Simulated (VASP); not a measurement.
A run of VASP 6.6.1:

Contents of INCAR:

```
SYSTEM = H8CO6
PREC     = Accurate       ! precision mode
ENCUT    = 1000           ! plane-wave cutoff, eV
EDIFF    = 1E-6           ! SCF threshold, eV
ISMEAR   = -1             ! smearing method
SIGMA    = 0.05           ! smearing width, eV
LREAL    = Auto         
LASPH    = .TRUE.         ! aspherical terms in the spheres
NELM     = 120            ! most SCF steps
ALGO     = Normal         ! electronic algorithm
ISIF     = 2              ! what is computed and relaxed
LWAVE    = .FALSE.        ! write WAVECAR
LCHARG   = .FALSE.        ! write CHGCAR
GGA      = PE             ! functional
NBANDS   = 37             ! bands
GGA_COMPAT= .FALSE.
```

KPOINTS

```
Automatic mesh
0
G
  1 1 1
  0 0 0
```

Contents of POSCAR:

```
H8CO6
1.0
    5.7082670000      0.0000000000      0.0000000000
    0.0000000000      5.7082670000      0.0000000000
    0.0000000000      0.0000000000      5.7082670000
O H C
6 8 1
Direct
    0.9303924524      0.6965117589      0.6309301745
    0.0988484310      0.2367651490      0.4948532446
    0.2527620122      0.8036685274      0.0224126815
    0.9535765715      0.3671138866      0.0487537522
    0.4904219547     -0.0674053367      0.5324713423
    0.4995210273      0.2353994040      0.8075227132
    1.0103359102      0.8456056847      0.6057497010
    0.7755208230      0.7233469711      0.5653802503
    0.0641515067      0.3959910578      0.5496392410
    0.0423568125      0.2436287160      0.3328389052
    0.1560501955      0.6622588898      0.0102760957
    0.3004120090      0.8084850338      0.1855701493
    0.7978932149      0.4071625564     -0.0075536490
    1.0073734528      0.2477099016     -0.0609276403
    0.4889139262      0.0850352997      0.6695101385
```

Potentials or basis: VASP PAW PBE potentials, release 64 (O_h, H_h, C_h).

Command:

```bash
$ cat potpaw_PBE.64/O_h/POTCAR potpaw_PBE.64/H_h/POTCAR potpaw_PBE.64/C_h/POTCAR > POTCAR
$ mpirun -np 1 vasp_gam > vasp.out
```

Hardware: 1 thread of AMD EPYC 7R13 Processor (Zen 3) (shared host).

Question: How long does it take, and how much memory?

Answer: Wall time 35 s on 1 thread of AMD EPYC 7R13 Processor (Zen 3) (shared host), peak memory 0.43 GiB. Counts: scf iterations 16, k points 1.
